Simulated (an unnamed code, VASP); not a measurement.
**MgO: VASP beside the unnamed code**

```
CELL_PARAMETERS angstrom
2.97045 0.00000 0.00000
0.00000 2.99964 0.00000
-0.97225 0.00000 5.32882
ATOMIC_POSITIONS crystal
Mg 0.00000 0.00000 0.00000
Mg 0.50000 0.50000 0.50000
O 0.40685 0.00000 0.74193
O 0.59315 0.00000 0.25807
```

Change from the starting cell: ordered vacancies on the anion sites of cadmium iodide (P2/m, No. 10).

Alike in both runs: functional PBE; k mesh 6 × 6 × 4; occupations gaussian, width 0.1 eV; no spin polarisation.

The unnamed code relaxed the structure, and its values are those at the end. VASP's run is a single point on that final structure, the one shown.

```csv
,VASP,unnamed code
version,VASP 6.6.1,unnamed code
potentials or method,"VASP PAW PBE potentials, release 64 (Mg, O)","scalar-relativistic, plane waves, PAW"
plane-wave cutoff (eV),520,420
valence electrons in the cell,16,32
```

|  | VASP | unnamed code | unnamed code less VASP |
| --- | --- | --- | --- |
| gap on the k mesh at the Fermi level (eV) | 1.49 | 1.51 | +0.022 |
| least direct gap on the mesh (eV) | 1.62 | 1.64 | +0.022 |
| pressure (GPa) | -0.4 | 0.0 | +0.39 |
| rms of the force components (eV/Å) | 0.004 | 0.003 | -0.0003 |

The functional is the same, so the differences come from potentials, cutoffs and numerics. VASP's potentials hold 16 valence electrons a cell and the unnamed code's 32, so a difference there can come from the potentials and not from the codes.

How long it took:

- unnamed code: 4.5 s of wall time on 1 thread of an Intel Xeon at 2.7 GHz, started by `dft run input.yaml --threads 1 --pin off --max-ram 2560MiB --backend cpu --events-out ev --progress --plain --runs-dir out`.

Each time is that of a single run on a host shared with other jobs, which can slow it. The unnamed code's time covers its whole relaxation, of 2 steps. The unnamed code was a development build. These times show the scale of the cost.
